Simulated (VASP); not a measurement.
Runs of VASP 6.6.1 on ZnSiP2. The structure is that of space group I-42d (No. 122), or close to it. The cells are those of the table. 

```csv
level,potentials or basis,cell,cutoff (eV),gap on the mesh (eV),pressure (GPa),largest force (eV/Å)
PBEsol,"VASP PAW PBE potentials, release 64 (Zn, P, Si)","a = 6.465 Å, angles 130.9, 130.9, 72.0°, 8 atoms",500,1.20,-0.6,0.14
PBE,"VASP PAW PBE potentials, release 64 (Zn, P, Si)","a = 6.465 Å, angles 130.9, 130.9, 72.0°, 8 atoms",500,1.32,(c),0.02
r2SCAN,"VASP PAW PBE potentials, release 64 (Zn, P, Si)","a = 6.377 Å, angles 130.9, 130.9, 72.0°, 8 atoms",550,(b),4.3,0.10
LDA,"VASP PAW LDA potentials, release 64 (Zn, P, Si)","a = 6.465 Å, angles 130.9, 130.9, 72.0°, 8 atoms",500,1.19,(a),0.19
r2SCAN,"VASP PAW PBE potentials, release 64 (Zn, P, Si)","a = 6.333 Å, angles 130.9, 130.9, 72.0°, 8 atoms",550,1.44,6.8,0.16
```

Alike in all rows: task single point; no spin polarisation; k mesh 7 × 7 × 7; smearing fermi-dirac 0.05 eV.

Q: Estimate the missing entries.

A: (a) -2.7; (b) 1.49; (c) 2.2.

Caveats: the PAW data sets were made with another functional, which shifts forces and pressure a little (at least some runs); the cell stands under pressure (at least some runs).

A k mesh can miss the band edges.

Wall times with 8 atoms in the input: PBEsol single point, 97 s; LDA single point, 1.8 min; PBE single point, 2.4 min; r2SCAN single point (2 runs), 9 to 10 min each. They ran on one MPI rank of Intel Xeon 6975P-C (Granite Rapids). Launch command: `mpirun -np 1 vasp_std > vasp.out`. The times give a sense of scale, and aren't a controlled comparison. The hosts were shared with other jobs, which can slow a run.
